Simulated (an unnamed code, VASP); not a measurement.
# One calculation of CsHgBr3, two programs

```
CELL_PARAMETERS angstrom
5.60120 0.00000 0.00000
0.00000 5.60120 0.00000
0.00000 0.00000 5.60120
ATOMIC_POSITIONS crystal
Cs 0.00000 0.00000 0.00000
Hg 0.50000 0.50000 0.50000
Br 0.00000 0.50000 0.50000
Br 0.50000 0.00000 0.50000
Br 0.50000 0.50000 0.00000
```

Alike in both runs: task relaxation of cell and atoms; functional r2SCAN; k mesh 8 × 8 × 8; occupations gaussian, width 0.1 eV; no spin polarisation.

|  | VASP | unnamed code |
| --- | --- | --- |
| version | VASP 6.6.1 | unnamed code |
| potentials or method | VASP PAW PBE potentials, release 64 (Cs_sv, Hg, Br) | scalar-relativistic, plane waves, PAW |
| plane-wave cutoff (eV) | 550 | 500 |
| valence electrons in the cell | 42 | 50 |

```csv
,VASP,unnamed code,unnamed code less VASP
"gap on the k mesh at the Fermi level, each at its own relaxed structure (eV)",none,none,-
relaxed volume (Å³/atom),35.28,35.15,-0.133
relaxed length of the cell vector where the two differ most in proportion (Å),5.608,5.601,-0.0071
```

VASP's potentials were made for PBE, not for r2SCAN. A gap of «none» marks a metal or a gap that the smearing closes. VASP's potentials hold 42 valence electrons a cell and the unnamed code's 50, so a difference there can come from the potentials and not from the codes.

Neither program's run includes spin-orbit coupling.

Cost of the runs:

|  | VASP | unnamed code |
| --- | --- | --- |
| wall time | not given | 64 s |
| run on | 1 core | 1 thread |
| processor | Intel Xeon 6975P-C (Granite Rapids) | Arm Neoverse V1 |
| launch command | `mpirun -np 1 vasp_std > vasp.out` | `dft run input.yaml --threads 1 --pin off --max-ram 2560MiB --backend cpu --events-out ev --progress --plain --runs-dir out` |

Each run was timed once on a shared host, so it is rough. The unnamed code's time covers its whole relaxation, of 2 steps. The unnamed code was a development build.
